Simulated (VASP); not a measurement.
Here is a VASP 6.6.1 calculation.

The input INCAR:

```
  ALGO = Normal
  EDIFF = 1E-6
  ENCUT = 520
  GGA = PS
  GGA_COMPAT = False
  ISIF = 2
  ISMEAR = 0
  LASPH = True
  LCHARG = True
  LELF = True
  LREAL = False
  LVHAR = True
  LWAVE = False
  NBANDS = 40
  NELM = 120
  PREC = Accurate
  SIGMA = 0.05
```

The input KPOINTS:

```
k-points
0
Gamma
  4 4 4
```

POSCAR

```
Si4O7
1.0
    5.0280710683      0.0000000000      0.0000000000
    0.0000000000      5.0280710683      0.0000000000
    0.0000000000      0.0000000000      7.0088699743
Si O
4 7
Direct
    0.2980688188      0.2980688188      0.0000000000
    0.2019311812      0.7980688188      0.2500000000
    0.7019311812      0.7019311812      0.5000000000
    0.7980688188      0.2019311812      0.7500000000
    0.3980464015      0.7395636083      0.4283767439
    0.7604363917      0.8980464015      0.6783767439
    0.6019535985      0.2604363917      0.9283767439
    0.7395636083      0.3980464015      0.5716232561
    0.8980464015      0.7604363917      0.3216232561
    0.2459215852      0.5652122882      0.1458589815
    0.1019535985      0.2395636083      0.8216232561
```

Potentials or basis: VASP PAW PBE potentials, release 64 (Si, O).

The run is started by

```bash
$ cat potpaw_PBE.64/Si/POTCAR potpaw_PBE.64/O/POTCAR > POTCAR
$ mpirun -np 1 vasp_std > vasp.out
```

Question: Estimate the pressure.

Answer: 4.9 GPa.

Question: Predict the band gap on the k mesh.

Answer: 2.82 eV.

Question: What does it give for the largest force?

Answer: 17.407 eV/Å.

Forces in eV/Å, atoms in the order of the input:
```
Si   -0.754  -1.872   3.456
Si   -1.536  11.925   5.471
Si   -0.343   0.319  -0.663
Si   -0.188  -0.163  -0.682
O     0.812   0.812   1.711
O     0.159   0.241   0.484
O    -0.164   0.735   0.202
O     0.044  -0.209   0.254
O    -1.077   0.668   0.746
O     2.809 -13.221 -10.968
O     0.237   0.766  -0.012
```

Caveat: the cell differs from its parent crystal (atoms taken out, atom 10 moved 0.125 of the way to it and +0.450 Å across, host rigid); the PAW data sets were made with another functional, which shifts forces and pressure a little.

The PBEsol single point behind this (11 atoms in its input) needed 6.3 min (wall time) on one MPI rank of virtual AMD Turin. The machine was shared with other jobs, which can slow a run.
